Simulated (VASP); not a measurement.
# WS2 in VASP: a series of runs, part 2 of 2

VASP 6.6.1. Earlier steps stand in the parts before.

## 4. Single point, PBE (18.45 Å³/atom)

This run uses another cell than the first one, of 18.45 Å³/atom.

Input file INCAR:

```
  PREC = Accurate
  ENCUT = 520
  EDIFF = 1E-6
  ISMEAR = -1
  SIGMA = 0.05
  LREAL = False
  LASPH = True
  NELM = 80
  ALGO = Normal
  ISIF = 2
  LWAVE = False
  LCHARG = False
  GGA = PE
  NBANDS = 20
```

Input file KPOINTS:

```
regular mesh
0
Gamma
  10 10 10
```

Input file POSCAR:

```
WS2
1.0
    1.5997786986      0.9236326623      6.2444391255
   -1.5997786986      0.9236326623      6.2444391255
    0.0000000000     -1.8472653246      6.2444391255
W S
1 2
Direct
    0.0000000000      0.0000000000      0.0000000000
    0.5810000000      0.5810000000      0.5810000000
    0.7503000000      0.7503000000      0.7503000000
```

Potentials or basis: VASP PAW PBE potentials, release 64 (W_sv, S).

Started as:

```sh
> cat potpaw_PBE.64/W_sv/POTCAR potpaw_PBE.64/S/POTCAR > POTCAR
> mpirun -np 1 vasp_std > vasp.out
```

OUTCAR:

```text
PREC = Accurate
   ENCUT = 520
   EDIFF = 1E-6
   ISMEAR = -1
   LREAL = False
   LASPH = True
   NELM = 80
   ISIF = 2
   GGA = PE

 ion  position               nearest neighbor table
   1  0.000  0.000  0.000-   3 2.42   3 2.42   3 2.42   2 2.45   2 2.45   2 2.45
   2  0.581  0.581  0.581-   1 2.45   1 2.45   1 2.45
   3  0.750  0.750  0.750-   1 2.42   1 2.42   1 2.42

  LATTYP: Found a trigonal (rhomboedric) cell.
 ALAT       =     6.5119435786
 COS(alpha) =     0.8792940837

  Lattice vectors:

 A1 = (   1.5997786986,   0.9236326623,   6.2444391255)
 A2 = (  -1.5997786986,   0.9236326623,   6.2444391255)
 A3 = (   0.0000000000,  -1.8472653246,   6.2444391255)

Analysis of symmetry for initial positions (statically):
=====================================================================
 Subroutine PRICEL returns:
 Original cell was already a primitive cell.

 Routine SETGRP: Setting up the symmetry group for a
 trigonal (rhombohedral) supercell.

 Subroutine GETGRP returns: Found  6 space group operations
 (whereof  6 operations were pure point group operations)
 out of a pool of 12 trial point group operations.

The static configuration has the point symmetry C_3v.

Analysis of symmetry for dynamics (positions and initial velocities):
=====================================================================
 Subroutine PRICEL returns:
 Original cell was already a primitive cell.

 Routine SETGRP: Setting up the symmetry group for a
 trigonal (rhombohedral) supercell.

 Subroutine GETGRP returns: Found  6 space group operations
 (whereof  6 operations were pure point group operations)
 out of a pool of 12 trial point group operations.

The dynamic configuration has the point symmetry C_3v.

 Subroutine INISYM returns: Found  6 space group operations
 (whereof  6 operations are pure point group operations),
 and found     1 'primitive' translations

----------------------------------------------------------------------------------------

                                     Primitive cell

  volume of cell :      55.3610

  direct lattice vectors                    reciprocal lattice vectors
     1.599778699  0.923632662  6.244439125     0.312543229  0.180446917  0.053380828
    -1.599778699  0.923632662  6.244439125    -0.312543229  0.180446917  0.053380828
     0.000000000 -1.847265325  6.244439125     0.000000000 -0.360893835  0.053380828

  length of vectors
     6.511943579  6.511943579  6.511943579     0.364820329  0.364820329  0.364820329

  position of ions in fractional coordinates (direct lattice)
     0.000000000  0.000000000  0.000000000
     0.581000000  0.581000000  0.581000000
     0.750300000  0.750300000  0.750300000

  ion indices of the primitive-cell ions
   primitive index   ion index
                 1           1
                 2           2
                 3           3

----------------------------------------------------------------------------------------

 KPOINTS: regular mesh

Automatic generation of k-mesh.
 Grid dimensions read from file:
 generate k-points for:   10   10   10

 Generating k-lattice:

  Cartesian coordinates                     Fractional coordinates (reciprocal lattice)
     0.031254323  0.018044692  0.005338083     0.100000000  0.000000000  0.000000000
    -0.031254323  0.018044692  0.005338083     0.000000000  0.100000000  0.000000000
     0.000000000 -0.036089383  0.005338083     0.000000000  0.000000000  0.100000000

  Length of vectors
     0.036482033  0.036482033  0.036482033

  Shift w.r.t. Gamma in fractional coordinates (k-lattice)
     0.000000000  0.000000000  0.000000000

 Subroutine IBZKPT returns following result:
 ===========================================

 Found    116 irreducible k-points:

 Following reciprocal coordinates:
            Coordinates               Weight
  0.000000  0.000000  0.000000      1.000000
  0.100000  0.000000 -0.000000      6.000000
  0.200000  0.000000 -0.000000      6.000000
  0.300000  0.000000  0.000000      6.000000
  0.400000  0.000000 -0.000000      6.000000
  0.500000  0.000000 -0.000000      3.000000
[... 16 lines left out ...]
  0.300000  0.300000 -0.000000      6.000000
  0.400000  0.300000 -0.000000     12.000000
 [... further k-points ...]
   k-points           NKPTS =    116   k-points in BZ     NKDIM =    116   number of bands    NBANDS=     20
   number of dos      NEDOS =    301   number of ions     NIONS =      3
   total plane-waves  NPLWV = 110592
   dimension x,y,z NGX =    48 NGY =   48 NGZ =   48
   dimension x,y,z NGXF=    96 NGYF=   96 NGZF=   96
   ions per type =               1   2
   NGX,Y,Z   is equivalent  to a cutoff of  12.25, 12.25, 12.25 a.u.
   NGXF,Y,Z  is equivalent  to a cutoff of  24.51, 24.51, 24.51 a.u.
 SYSTEM =  unknown system
   PREC   = accura    normal or accurate (medium, high low for compatibility)
   ISTART =      0    job   : 0-new  1-cont  2-samecut
   ICHARG =      2    charge: 1-file 2-atom 10-const
   ISPIN  =      1    spin polarized calculation?
   LNONCOLLINEAR =      F non collinear calculations
   LSORBIT =      F    spin-orbit coupling
   LASPH  =      T    aspherical Exc in radial PAW
   ENCUT  =  520.0 eV  38.22 Ry    6.18 a.u.  12.11 12.11 12.11*2*pi/ulx,y,z
   NELM   =     80;   NELMIN=  2; NELMDL= -5     # of ELM steps
   EDIFF  = 0.1E-05   stopping-criterion for ELM
   LREAL  =      F    real-space projection
   EDIFFG = 0.1E-04   stopping-criterion for IOM
   NSW    =      0    number of steps for IOM
   IBRION =     -1    ionic relax: 0-MD 1-quasi-New 2-CG
   NFREE  =      0    steps in history (QN), initial steepest desc. (CG)
   ISIF   =      2    stress and relaxation
   ISYM   =      2    0-nonsym 1-usesym 2-fastsym
   POTIM  = 0.5000    time-step for ionic-motion
   TEBEG  =    0.0;   TEEND  =   0.0 temperature during run
   PSTRESS=    0.0 pullay stress
   NELECT =      26.0000    total number of electrons
   NUPDOWN=      -1.0000    fix difference up-down
   EMIN   =  10.00;   EMAX   =-10.00  energy-range for DOS
   EFERMI =   0.00;   METHOD = LEGACY
   ISMEAR =    -1;   SIGMA  =   0.05  broadening in eV -4-tet -1-fermi 0-gaus
   EFERMI_NEDOS =   21; number of points for ismear=-14 and -15
   IALGO  =     38    algorithm
   IMIX   =      4    mixing-type and parameters
     AMIX     =   0.40;   BMIX     =  1.00
     AMIX_MAG =   1.60;   BMIX_MAG =  1.00
  volume/ion in A,a.u.               =      18.45       124.53
  Fermi-wavevector in a.u.,A,eV,Ry     =   1.272520  2.404714 22.032015  1.619307
  Thomas-Fermi vector in A             =   2.405394
   LORBIT       =      0    0 simple, 1 ext, 2 COOP (PROOUT), +10 PAW based schemes
   GGA     = PE    functional components
   LHFCALC =     F    Hartree Fock is set to
   AEXX    =    0.0000 exact exchange contribution
   IVDW    =     0    specifies the selected vdW correction
   LEPSILON=     F    determine dielectric tensor
   LRPA    =     F    only Hartree local field effects (RPA)
 non-spin polarized calculation
  energy-cutoff  :      520.00
  volume of cell :       55.36
 maximum number of plane-waves:      1507
   NGX = 25   NGY = 25   NGZ = 25

 number of electron      26.0000002 magnetization

 Free energy of the ion-electron system (eV)
  ---------------------------------------------------
  ext. energy  EPLUGINS =         0.00000000
  ---------------------------------------------------
  free energy    TOTEN  =       -23.62456652 eV

  energy without entropy =      -23.62456631  energy(sigma->0) =      -23.62456641

 E-fermi :   7.4741     XC(G=0): -10.7497

 val. band max:        6.9715035097   @ k =   0.5000   0.5000   0.5000
 cond. band min:       8.0833789888   @ k =  -0.2000   0.2000   0.0000
 fundamental gap:      1.1118754790
 Fermi energy:         7.4741211625

 k-point     1 :       0.0000    0.0000    0.0000
  band No.  band energies     occupation
      1     -67.6955      2.00000
      2     -31.9097      2.00000
      3     -31.7713      2.00000
      4     -31.7713      2.00000
      5      -8.3623      2.00000
      6      -6.5225      2.00000
[... 12 lines left out ...]
     19      14.7101      0.00000
     20      15.4033      0.00000
[... 507 lines left out ...]
 k-point    24 :       0.4000    0.3000   -0.0000
  band No.  band energies     occupation
      1     -67.6829      2.00000
      2     -32.0146      2.00000
      3     -31.8633      2.00000
      4     -31.8450      2.00000
      5      -6.6713      2.00000
      6      -6.0905      2.00000
[... 12 lines left out ...]
     19      14.3082      0.00000
     20      15.3674      0.00000

 [... further k-points ...]

------------------------ aborting loop because EDIFF is reached ----------------------------------------

  FORCE on cell =-STRESS in cart. coord.  units (eV):
  Direction    XX          YY          ZZ          XY          YZ          ZX
  --------------------------------------------------------------------------------------
  -------------------------------------------------------------------------------------
  Total       -0.6196856     -0.6196856     -0.6346305      0.0000000      0.0000000      0.0000000
  in kB      -17.9340388    -17.9340388    -18.3665530      0.0000000      0.0000000      0.0000000
  external PRESSURE =     -18.0782102 kB  Pullay stress =       0.0000000 kB

 VOLUME and BASIS-vectors are now :
 -----------------------------------------------------------------------------
  energy-cutoff  :      520.00
  volume of cell :       55.36
      direct lattice vectors                 reciprocal lattice vectors
     1.599778699  0.923632662  6.244439125     0.312543229  0.180446917  0.053380828
    -1.599778699  0.923632662  6.244439125    -0.312543229  0.180446917  0.053380828
     0.000000000 -1.847265325  6.244439125     0.000000000 -0.360893835  0.053380828

 POSITION                                       TOTAL-FORCE (eV/Angst)
 -----------------------------------------------------------------------------------
      0.00000      0.00000      0.00000         0.000000      0.000000     -0.556837
      0.00000      0.00000     10.88406         0.000000      0.000000      0.736204
      0.00000      0.00000     14.05561         0.000000      0.000000     -0.179368
 -----------------------------------------------------------------------------------
    total drift:                                0.000000     -0.000000     -0.000044

  FREE ENERGIE OF THE ION-ELECTRON SYSTEM (eV)
  ---------------------------------------------------
  free  energy   TOTEN  =       -23.6245665191 eV

  energy  without entropy=      -23.6245663073  energy(sigma->0) =      -23.62456641
```

It took 9 min on 1 thread of Intel Xeon 8259CL, shared host; peak memory 0.38 GiB.

Results:

```
Free energy            : -23.6246 eV
Pressure               : -1.8 GPa
Largest force          : 0.736 eV/Å
Band gap on the k mesh : 1.11 eV (least direct gap 2.13 eV)
```

Forces in eV/Å, atoms in the order of the input:
```
W    0.000  0.000 -0.557
S    0.000  0.000  0.736
S    0.000  0.000 -0.179
```

Levels at points of the mesh, in eV from the valence-band top:
```
           k point  band 11  band 12  band 13  band 14  band 15  band 16
(0.00, 0.00, 0.00)    -2.18    -1.53    -1.07     2.15     2.15     2.43
(0.50, 0.00, 0.00)    -2.51    -1.77    -1.60     2.22     2.54     3.57
(0.50, 0.50, 0.00)    -3.06    -1.95    -1.45     2.18     2.64     3.18
(0.50, 0.50, 0.50)    -2.15    -2.15     0.00     2.23     2.23     2.30
```

Caveat: spin-orbit coupling is left out, which moves the levels of the heavy elements. A k mesh can miss the band edges.

## 5. Single point, PBE

Input file INCAR:

```
PREC = Accurate
ENCUT = 520
EDIFF = 1E-6
ISMEAR = 0
SIGMA = 0.05
LREAL = F
LASPH = T
NELM = 100
ALGO = Normal
ISIF = 2
LWAVE = F
LCHARG = F
GGA = PE
NBANDS = 20
```

Input file KPOINTS:

```
regular mesh
0
Gamma
  7 7 7
```

Input file POSCAR:

```
WS2
1.0
    1.5790000000      0.9116360751      6.1633333333
   -1.5790000000      0.9116360751      6.1633333333
    0.0000000000     -1.8232721501      6.1633333333
W S
1 2
Direct
   -0.0129770000      0.0109140000      0.0083710000
    0.5857000000      0.5814600000      0.5725220000
    0.7475030000      0.7399750000      0.7708190000
```

Potentials or basis: VASP PAW PBE potentials, release 64 (W_sv, S).

Started as:

```sh
> cat potpaw_PBE.64/W_sv/POTCAR potpaw_PBE.64/S/POTCAR > POTCAR
> mpirun -np 1 vasp_std > vasp.out
```

OUTCAR:

```text
PREC = Accurate
   ENCUT = 520
   EDIFF = 1E-6
   ISMEAR = 0
   LREAL = F
   LASPH = T
   NELM = 100
   ISIF = 2
   GGA = PE

 ion  position               nearest neighbor table
   1  0.987  0.011  0.008-   3 2.35   3 2.42   3 2.42   2 2.43   2 2.44   2 2.50
   2  0.586  0.581  0.573-   1 2.43   1 2.44   1 2.50
   3  0.748  0.740  0.771-   1 2.35   1 2.42   1 2.42

  LATTYP: Found a trigonal (rhomboedric) cell.
 ALAT       =     6.4273633094
 COS(alpha) =     0.8792940837

  Lattice vectors:

 A1 = (   1.5790000000,   0.9116360751,   6.1633333333)
 A2 = (  -1.5790000000,   0.9116360751,   6.1633333333)
 A3 = (   0.0000000000,  -1.8232721501,   6.1633333333)

Analysis of symmetry for initial positions (statically):
=====================================================================
 Subroutine PRICEL returns:
 Original cell was already a primitive cell.

 Routine SETGRP: Setting up the symmetry group for a
 trigonal (rhombohedral) supercell.

 Subroutine GETGRP returns: Found  1 space group operations
[... 163 lines left out ...]
  free energy    TOTEN  =       -23.53915651 eV

  energy without entropy =      -23.53915651  energy(sigma->0) =      -23.53915651

 E-fermi :   7.6626     XC(G=0): -10.9857

 val. band max:        7.4018673596   @ k =   0.4286   0.4286   0.4286
 cond. band min:       8.4411611742   @ k =   0.1429  -0.0000  -0.1429
 fundamental gap:      1.0392938147
 Fermi energy:         7.6625675625

 k-point     1 :       0.0000    0.0000    0.0000
  band No.  band energies     occupation
      1     -67.1664      2.00000
      2     -31.4150      2.00000
      3     -31.2352      2.00000
      4     -31.2274      2.00000
      5      -8.0584      2.00000
      6      -6.1440      2.00000
[... 541 lines left out ...]
     19      15.3406      0.00000
     20      15.8241      0.00000

 [... further k-points ...]

------------------------ aborting loop because EDIFF is reached ----------------------------------------

  FORCE on cell =-STRESS in cart. coord.  units (eV):
  Direction    XX          YY          ZZ          XY          YZ          ZX
  --------------------------------------------------------------------------------------
  -------------------------------------------------------------------------------------
  Total        0.8794427      0.7965910     -0.1601052     -0.3009090      1.0168865     -0.2598221
  in kB       26.4696136     23.9759275     -4.8188732     -9.0568096     30.6064180     -7.8201681
  external PRESSURE =      15.2088893 kB  Pullay stress =       0.0000000 kB

 VOLUME and BASIS-vectors are now :
 -----------------------------------------------------------------------------
  energy-cutoff  :      520.00
  volume of cell :       53.23
      direct lattice vectors                 reciprocal lattice vectors
     1.579000000  0.911636075  6.163333333     0.316656111  0.182821491  0.054083288
    -1.579000000  0.911636075  6.163333333    -0.316656111  0.182821491  0.054083288
     0.000000000 -1.823272150  6.163333333     0.000000000 -0.365642982  0.054083288

 POSITION                                       TOTAL-FORCE (eV/Angst)
 -----------------------------------------------------------------------------------
      1.54128      0.89449      6.20221         0.964069     -0.012093     -1.379555
      0.00669      0.02016     10.72224        -0.384870     -0.331245      1.078562
      0.01189     -0.04937     13.91864        -0.579199      0.343338      0.300993
 -----------------------------------------------------------------------------------
    total drift:                               -0.000005      0.000003     -0.000025

  FREE ENERGIE OF THE ION-ELECTRON SYSTEM (eV)
  ---------------------------------------------------
  free  energy   TOTEN  =       -23.5391565149 eV

  energy  without entropy=      -23.5391565149  energy(sigma->0) =      -23.53915651
```

OSZICAR:

```text
N       E                     dE             d eps       ncg     rms          rms(c)
DAV:   1     0.198305674127E+03    0.19831E+03   -0.13038E+04  6880   0.129E+03
DAV:   2    -0.145220146806E+02   -0.21283E+03   -0.20600E+03  7984   0.343E+02
DAV:   3    -0.247600622181E+02   -0.10238E+02   -0.10126E+02  8704   0.707E+01
DAV:   4    -0.249059988033E+02   -0.14594E+00   -0.14584E+00  8328   0.913E+00
DAV:   5    -0.249084719322E+02   -0.24731E-02   -0.24730E-02  8628   0.125E+00    0.262E+01
DAV:   6    -0.237449141765E+02    0.11636E+01   -0.67496E+00  7608   0.172E+01    0.108E+01
DAV:   7    -0.235990647448E+02    0.14585E+00   -0.17155E+00  7256   0.720E+00    0.566E+00
DAV:   8    -0.235399235065E+02    0.59141E-01   -0.31823E-01  7896   0.371E+00    0.139E+00
DAV:   9    -0.235395639573E+02    0.35955E-03   -0.13748E-02  8640   0.798E-01    0.584E-01
DAV:  10    -0.235391484320E+02    0.41553E-03   -0.45343E-03  7944   0.469E-01    0.104E-01
DAV:  11    -0.235391439371E+02    0.44949E-05   -0.59599E-04  7716   0.159E-01    0.727E-02
DAV:  12    -0.235391467325E+02   -0.27955E-05   -0.52593E-05  8240   0.541E-02    0.219E-02
DAV:  13    -0.235391567094E+02   -0.99769E-05   -0.10616E-05  7708   0.231E-02    0.131E-02
DAV:  14    -0.235391565149E+02    0.19452E-06   -0.93909E-07  5444   0.596E-03
   1 F= -.23539157E+02 E0= -.23539157E+02  d E =-.256727E-15
```

Run time: 5.2 min. Hardware: 1 thread of AMD EPYC 9R45 (Zen 5), shared host; peak memory 0.39 GiB.

Results:

```yaml
Free_energy: -23.5392 eV
Pressure: 1.5 GPa
Largest_force: 1.683 eV/Å
Band_gap_on_the_k_mesh: 1.04 eV (least direct gap 2.08 eV)
```

Forces on the atoms (eV/Å):
```
W    0.964 -0.012 -1.380
S   -0.385 -0.331  1.079
S   -0.579  0.343  0.301
```

Caveat: spin-orbit coupling is left out, which moves the levels of the heavy elements; forces of over 1 eV/Å act on the atoms, so gaps and moduli don't describe the material at rest.

## 6. Summary

```csv
task,level,U,cell,k mesh,cutoff (eV),smearing,gap on the mesh (eV),pressure (GPa),largest force (eV/Å)
single point,PBEsol+U,W d U = 1.0 eV,"a = 6.427 Å, angles 28.4°, 3 atoms, atomic positions A",10 × 10 × 10,520,fermi-dirac 0.05 eV,1.03,0.3,0.61
relaxation of cell and atoms,PBE+D4,-,"relaxed from a = 6.427 Å, angles 28.4°, 3 atoms, atomic positions A",10 × 10 × 10,600,fermi-dirac 0.05 eV,0.99,0.0,0.01
single point,PBE,-,"a = 6.512 Å, angles 28.4°, 3 atoms, atomic positions A",10 × 10 × 10,520,fermi-dirac 0.05 eV,1.11,-1.8,0.74
single point,PBE,-,"a = 6.427 Å, angles 28.4°, 3 atoms, atomic positions B",7 × 7 × 7,520,gaussian 0.05 eV,1.04,1.5,1.68
```

Alike in all rows: potentials or basis VASP PAW PBE potentials, release 64 (W_sv, S); no spin polarisation.

Caveats: spin-orbit coupling is left out, which moves the levels of the heavy elements; the PAW data sets were made with another functional, which shifts forces and pressure a little (at least some runs); forces of over 1 eV/Å act on the atoms, so gaps and moduli don't describe the material at rest (at least some runs).

Absolute energies hang on the potentials; compare differences alone.
